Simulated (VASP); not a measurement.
# Ir in VASP: single point with LDA

Aim: the single point of Ir with LDA.

Program: VASP 6.6.1. These are calculated values, not measurements. Logs are shortened: lines on timing, memory, paths and dates and some standing lists are left out, and cuts for length are marked.

### 1 The cell of the first run

The cell holds a slab with vacuum, 5 atoms: a = 2.695 Å, b = 2.695 Å, c = 24.803 Å, α = 90.00°, β = 90.00°, γ = 120.00°.

### 2 Single point, LDA

File INCAR:

```
SYSTEM = Ir
  PREC = Accurate
  ENCUT = 420
  EDIFF = 1E-6
  ISMEAR = -1
  SIGMA = 0.08
  LREAL = .False.
  LASPH = .True.
  NELM = 120
  ALGO = Normal
  ISIF = 2
  LWAVE = .False.
  LCHARG = .False.
  LDIPOL = .True.
  IDIPOL = 3
  DIPOL = 0.5 0.5 0.500
  NBANDS = 50
  GGA_COMPAT = .False.
  NELMDL = -8
```

File KPOINTS:

```
regular mesh
0
Gamma
  15 15 1
  0 0 0
```

File POSCAR:

```
Ir
1.0
    2.6954010160      0.0000000000      0.0000000000
   -1.3477005080      2.3342857532      0.0000000000
    0.0000000000      0.0000000000     24.8031000000
Ir
5
Direct
    0.8333333330      0.1666666670      0.3225394639
    0.1666666670      0.8333333330      0.4112697317
    0.5000000000      0.5000000000      0.5000000000
    0.8333333330      0.1666666670      0.5887302683
    0.1666666670      0.8333333330      0.6774605361
```

Potentials or basis: VASP PAW LDA potentials, release 64 (Ir_sv_GW).

Run with:

```console
cat potpaw_LDA.64/Ir_sv_GW/POTCAR > POTCAR
mpirun -np 1 vasp_std > vasp.out
```

OUTCAR:

```text
SYSTEM = Ir
   PREC = Accurate
   ENCUT = 420
   EDIFF = 1E-6
   ISMEAR = -1
   LREAL = .False.
   LASPH = .True.
   NELM = 120
   ISIF = 2
   NELMDL = -8

 ion  position               nearest neighbor table
   1  0.833  0.167  0.323-   2 2.70   2 2.70   2 2.70
   2  0.167  0.833  0.411-   1 2.70   1 2.70   1 2.70   3 2.70   3 2.70   3 2.70
   3  0.500  0.500  0.500-   2 2.70   4 2.70   4 2.70   2 2.70   2 2.70   4 2.70
   4  0.833  0.167  0.589-   5 2.70   5 2.70   5 2.70   3 2.70   3 2.70   3 2.70
   5  0.167  0.833  0.677-   4 2.70   4 2.70   4 2.70

  LATTYP: Found a hexagonal cell.
 ALAT       =     2.6954010160
 C/A-ratio  =     9.2020073647

  Lattice vectors:

 A1 = (   2.6954010160,   0.0000000000,   0.0000000000)
 A2 = (  -1.3477005080,   2.3342857532,   0.0000000000)
 A3 = (   0.0000000000,   0.0000000000,  24.8031000000)

Analysis of symmetry for initial positions (statically):
=====================================================================
 Subroutine PRICEL returns:
 Original cell was already a primitive cell.

 Routine SETGRP: Setting up the symmetry group for a
 hexagonal supercell.

 Subroutine GETGRP returns: Found 12 space group operations
 (whereof  4 operations were pure point group operations)
 out of a pool of 24 trial point group operations.

The static configuration has the point symmetry C_2h.
 The point group associated with its full space group is D_3d.

Analysis of symmetry for dynamics (positions and initial velocities):
=====================================================================
 Subroutine PRICEL returns:
 Original cell was already a primitive cell.

 Routine SETGRP: Setting up the symmetry group for a
 hexagonal supercell.

 Subroutine GETGRP returns: Found 12 space group operations
 (whereof  4 operations were pure point group operations)
 out of a pool of 24 trial point group operations.

The dynamic configuration has the point symmetry C_2h.
 The point group associated with its full space group is D_3d.

 Subroutine INISYM returns: Found 12 space group operations
 (whereof  4 operations are pure point group operations),
 and found     1 'primitive' translations

----------------------------------------------------------------------------------------

                                     Primitive cell

  volume of cell :     156.0570

  direct lattice vectors                    reciprocal lattice vectors
     2.695401016  0.000000000  0.000000000     0.371002309  0.214198283  0.000000000
    -1.347700508  2.334285753  0.000000000     0.000000000  0.428396566  0.000000000
     0.000000000  0.000000000 24.803100000     0.000000000  0.000000000  0.040317541

  length of vectors
     2.695401016  2.695401016 24.803100000     0.428396566  0.428396566  0.040317541

  position of ions in fractional coordinates (direct lattice)
     0.833333333  0.166666667  0.322539464
     0.166666667  0.833333333  0.411269732
     0.500000000  0.500000000  0.500000000
     0.833333333  0.166666667  0.588730268
     0.166666667  0.833333333  0.677460536

  ion indices of the primitive-cell ions
   primitive index   ion index
                 1           1
                 2           2
                 3           3
                 4           4
                 5           5

----------------------------------------------------------------------------------------

 KPOINTS: regular mesh

Automatic generation of k-mesh.
 Grid dimensions read from file:
 generate k-points for:   15   15    1

 Generating k-lattice:

  Cartesian coordinates                     Fractional coordinates (reciprocal lattice)
     0.024733487  0.014279886  0.000000000     0.066666667 -0.000000000  0.000000000
     0.000000000  0.028559771  0.000000000     0.000000000  0.066666667  0.000000000
     0.000000000  0.000000000  0.040317541     0.000000000  0.000000000  1.000000000

  Length of vectors
     0.028559771  0.028559771  0.040317541

  Shift w.r.t. Gamma in fractional coordinates (k-lattice)
     0.000000000  0.000000000  0.000000000

 Subroutine IBZKPT returns following result:
 ===========================================

 Found     27 irreducible k-points:

 Following reciprocal coordinates:
            Coordinates               Weight
  0.000000  0.000000  0.000000      1.000000
  0.066667 -0.000000  0.000000      6.000000
  0.133333  0.000000  0.000000      6.000000
  0.200000  0.000000  0.000000      6.000000
  0.266667  0.000000  0.000000      6.000000
  0.333333 -0.000000  0.000000      6.000000
[... 16 lines left out ...]
  0.333333  0.200000  0.000000     12.000000
  0.400000  0.200000  0.000000      6.000000
 [... further k-points ...]
   k-points           NKPTS =     27   k-points in BZ     NKDIM =     27   number of bands    NBANDS=     50
   number of dos      NEDOS =    301   number of ions     NIONS =      5
   total plane-waves  NPLWV =  54432
   dimension x,y,z NGX =    18 NGY =   18 NGZ =  168
   dimension x,y,z NGXF=    36 NGYF=   36 NGZF=  336
   ions per type =               5
   NGX,Y,Z   is equivalent  to a cutoff of  11.10, 11.10, 11.26 a.u.
   NGXF,Y,Z  is equivalent  to a cutoff of  22.20, 22.20, 22.52 a.u.
 SYSTEM =  Ir
   PREC   = accura    normal or accurate (medium, high low for compatibility)
   ISTART =      0    job   : 0-new  1-cont  2-samecut
   ICHARG =      2    charge: 1-file 2-atom 10-const
   ISPIN  =      1    spin polarized calculation?
   LNONCOLLINEAR =      F non collinear calculations
   LSORBIT =      F    spin-orbit coupling
   LASPH  =      T    aspherical Exc in radial PAW
   ENCUT  =  420.0 eV  30.87 Ry    5.56 a.u.   4.50  4.50 41.45*2*pi/ulx,y,z
   NELM   =    120;   NELMIN=  2; NELMDL= -8     # of ELM steps
   EDIFF  = 0.1E-05   stopping-criterion for ELM
   LREAL  =      F    real-space projection
   EDIFFG = 0.1E-04   stopping-criterion for IOM
   NSW    =      0    number of steps for IOM
   IBRION =     -1    ionic relax: 0-MD 1-quasi-New 2-CG
   NFREE  =      0    steps in history (QN), initial steepest desc. (CG)
   ISIF   =      2    stress and relaxation
   ISYM   =      2    0-nonsym 1-usesym 2-fastsym
   POTIM  = 0.5000    time-step for ionic-motion
   TEBEG  =    0.0;   TEEND  =   0.0 temperature during run
   PSTRESS=    0.0 pullay stress
   NELECT =      85.0000    total number of electrons
   NUPDOWN=      -1.0000    fix difference up-down
   EMIN   =  10.00;   EMAX   =-10.00  energy-range for DOS
   EFERMI =   0.00;   METHOD = LEGACY
   ISMEAR =    -1;   SIGMA  =   0.08  broadening in eV -4-tet -1-fermi 0-gaus
   EFERMI_NEDOS =   21; number of points for ismear=-14 and -15
   IALGO  =     38    algorithm
   IMIX   =      4    mixing-type and parameters
     AMIX     =   0.40;   BMIX     =  1.00
     AMIX_MAG =   1.60;   BMIX_MAG =  1.00
  volume/ion in A,a.u.               =      31.21       210.62
  Fermi-wavevector in a.u.,A,eV,Ry     =   1.336965  2.526497 24.320077  1.787475
  Thomas-Fermi vector in A             =   2.465551
   LORBIT       =      0    0 simple, 1 ext, 2 COOP (PROOUT), +10 PAW based schemes
   GGA     = CA    functional components
   LHFCALC =     F    Hartree Fock is set to
   AEXX    =    0.0000 exact exchange contribution
   IVDW    =     0    specifies the selected vdW correction
   LEPSILON=     F    determine dielectric tensor
   LRPA    =     F    only Hartree local field effects (RPA)
 non-spin polarized calculation
  energy-cutoff  :      420.00
  volume of cell :      156.06
 maximum number of plane-waves:      3101
 NGX is ok and might be reduce to    18

 number of electron      84.9999998 magnetization

 dipolmoment           0.000000      0.000000     -0.000000 electrons x Angstroem

 Free energy of the ion-electron system (eV)
  ---------------------------------------------------
  ext. energy  EPLUGINS =         0.00000000
  ---------------------------------------------------
  free energy    TOTEN  =       -52.31045681 eV

  energy without entropy =      -52.20379395  energy(sigma->0) =      -52.25712538

 E-fermi :   2.4920     XC(G=0):  -7.4709

 val. band max:        2.4894987846   @ k =   0.3333   0.1333   0.0000
 cond. band min:       2.5015138807   @ k =   0.3333   0.3333   0.0000
 fundamental gap:      0.0120150960
 Fermi energy:         2.4919878224

 k-point     1 :       0.0000    0.0000    0.0000
  band No.  band energies     occupation
      1     -90.0249      2.00000
      2     -90.0062      2.00000
      3     -89.9688      2.00000
      4     -89.4434      2.00000
      5     -89.4434      2.00000
      6     -47.5089      2.00000
[... 42 lines left out ...]
     49       2.8601      0.01987
     50       3.3605      0.00004

 k-point     2 :       0.0667   -0.0000    0.0000
  band No.  band energies     occupation
      1     -90.0223      2.00000
      2     -90.0040      2.00000
      3     -89.9672      2.00000
      4     -89.4413      2.00000
      5     -89.4413      2.00000
      6     -47.4995      2.00000
[... 42 lines left out ...]
     49       3.3748      0.00003
     50       3.5197      0.00001

 k-point     3 :       0.1333    0.0000    0.0000
  band No.  band energies     occupation
      1     -90.0148      2.00000
      2     -89.9979      2.00000
      3     -89.9625      2.00000
      4     -89.4354      2.00000
      5     -89.4354      2.00000
      6     -47.4729      2.00000
[... 42 lines left out ...]
     49       3.4121      0.00002
     50       4.5049      0.00000

 k-point     4 :       0.2000    0.0000    0.0000
  band No.  band energies     occupation
      1     -90.0035      2.00000
      2     -89.9889      2.00000
      3     -89.9558      2.00000
      4     -89.4266      2.00000
      5     -89.4266      2.00000
      6     -47.4350      2.00000
[... 999 lines left out ...]
 k-point    23 :       0.3333    0.2000    0.0000
  band No.  band energies     occupation
      1     -89.9562      2.00000
      2     -89.9538      2.00000
      3     -89.9333      2.00000
      4     -89.3924      2.00000
      5     -89.3924      2.00000
      6     -47.4706      2.00000
[... 42 lines left out ...]
     49       8.3135      0.00000
     50       9.1529      0.00000

 k-point    24 :       0.4000    0.2000    0.0000
  band No.  band energies     occupation
      1     -89.9535      2.00000
      2     -89.9520      2.00000
      3     -89.9326      2.00000
      4     -89.3907      2.00000
      5     -89.3907      2.00000
      6     -47.4848      2.00000
[... 42 lines left out ...]
     49       8.2730      0.00000
     50       8.8032      0.00000

 [... further k-points ...]

------------------------ aborting loop because EDIFF is reached ----------------------------------------

 vacuum level on the upper side and lower side of the slab       (xc-potential included)        -0.213        -0.213

  FORCE on cell =-STRESS in cart. coord.  units (eV):
  Direction    XX          YY          ZZ          XY          YZ          ZX
  --------------------------------------------------------------------------------------
  -------------------------------------------------------------------------------------
  Total       -5.6183894     -5.6183894     -3.3972854      0.0000000      0.0000000     -0.0000000
  in kB      -57.6818318    -57.6818318    -34.8786162      0.0000000      0.0000000     -0.0000000
  external PRESSURE =     -50.0807600 kB  Pullay stress =       0.0000000 kB

 VOLUME and BASIS-vectors are now :
 -----------------------------------------------------------------------------
  energy-cutoff  :      420.00
  volume of cell :      156.06
      direct lattice vectors                 reciprocal lattice vectors
     2.695401016  0.000000000  0.000000000     0.371002309  0.214198283  0.000000000
    -1.347700508  2.334285753  0.000000000     0.000000000  0.428396566  0.000000000
     0.000000000  0.000000000 24.803100000     0.000000000  0.000000000  0.040317541

 POSITION                                       TOTAL-FORCE (eV/Angst)
 -----------------------------------------------------------------------------------
      2.02155      0.38905      7.99998        -0.000000      0.000000      0.464598
     -0.67385      1.94524     10.20076         0.000000      0.000000     -0.391565
      0.67385      1.16714     12.40155        -0.000000      0.000000      0.000000
      2.02155      0.38905     14.60234         0.000000      0.000000      0.391565
     -0.67385      1.94524     16.80312         0.000000     -0.000000     -0.464598
 -----------------------------------------------------------------------------------
    total drift:                                0.000000      0.000000      0.000000

  FREE ENERGIE OF THE ION-ELECTRON SYSTEM (eV)
  ---------------------------------------------------
  free  energy   TOTEN  =       -52.3104568072 eV

  energy  without entropy=      -52.2037939521  energy(sigma->0) =      -52.25712538

 vacuum level on the upper side and lower side of the slab         8.189         8.189
```

Wall time 5.5 min (1 thread of Intel Xeon Platinum 8259CL at 2.50GHz (Skylake/Cascade Lake), shared host); peak memory 0.26 GiB.

Results:

* Free energy: -52.3105 eV
* Largest force: 0.465 eV/Å
* Band gap on the k mesh: zero (an odd number of electrons rules out a gap without spin polarisation)

Forces in eV/Å, atoms in the order of the input:
```
Ir   0.000  0.000  0.465
Ir   0.000  0.000 -0.392
Ir   0.000  0.000  0.000
Ir   0.000  0.000  0.392
Ir   0.000  0.000 -0.465
```

Caveat: spin-orbit coupling is left out, which moves the levels of the heavy elements.
